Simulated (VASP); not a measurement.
Wanted: the native input for a VASP 6.6.1 run.

| Property | Result |
| --- | --- |
| Task | single point |
| Functional | LDA |
| Potentials or basis | VASP PAW LDA potentials, release 64 (Zr_sv, Os) |
| Cutoff | 520 eV |
| k mesh | 13 × 13 × 13 |
| Occupations | fermi-dirac, width 0.03 eV |
| Spin | no spin polarisation |
| Dipole correction | no |
| Further INCAR settings | ALGO = Normal; EDIFF = 1e-06; NBANDS = 17 |

The structure of ZrOs lies in POSCAR:

```
ZrOs
1.0
    3.2630000000      0.0163150000      0.0163150000
    0.0163150000      3.2630000000      0.0163150000
    0.0163150000      0.0163150000      3.2630000000
Zr Os
1 1
Direct
    0.5000000000      0.5000000000      0.5000000000
    0.0000000000      0.0000000000      0.0000000000
```

This cell differs from its parent crystal: equal xy, yz and zx shear strains of +1 %.

These files were run (other wordings do the same):

INCAR

```
PREC = Accurate ; ENCUT = 520
EDIFF = 1E-6 ; ISMEAR = -1
SIGMA = 0.03 ; LREAL = F
LASPH = T ; NELM = 80
ALGO = Normal ; ISIF = 2
LWAVE = F ; LCHARG = T
GGA = CA ; LELF = T
LVHAR = T ; NBANDS = 17
```

KPOINTS

```
Automatic mesh
0
Gamma
  13 13 13
```

Potentials or basis: VASP PAW LDA potentials, release 64 (Zr_sv, Os).

Command:

```bash
$ cat potpaw_LDA.64/Zr_sv/POTCAR potpaw_LDA.64/Os/POTCAR > POTCAR
$ mpirun -np 1 vasp_std > vasp.out
```

It gave:

The pressure is -7.1 GPa and the band gap on the k mesh is zero (bands 10 and 11 overlap by 1.03 eV).

Caveat: the cell differs from its parent crystal (equal xy, yz and zx shear strains of +1 %); the cell stands under tension; spin-orbit coupling is left out, which moves the levels of the heavy elements.

It took 39 s on 1 thread of Intel Xeon 8481C, with other jobs on the host, peak memory 0.25 GiB.
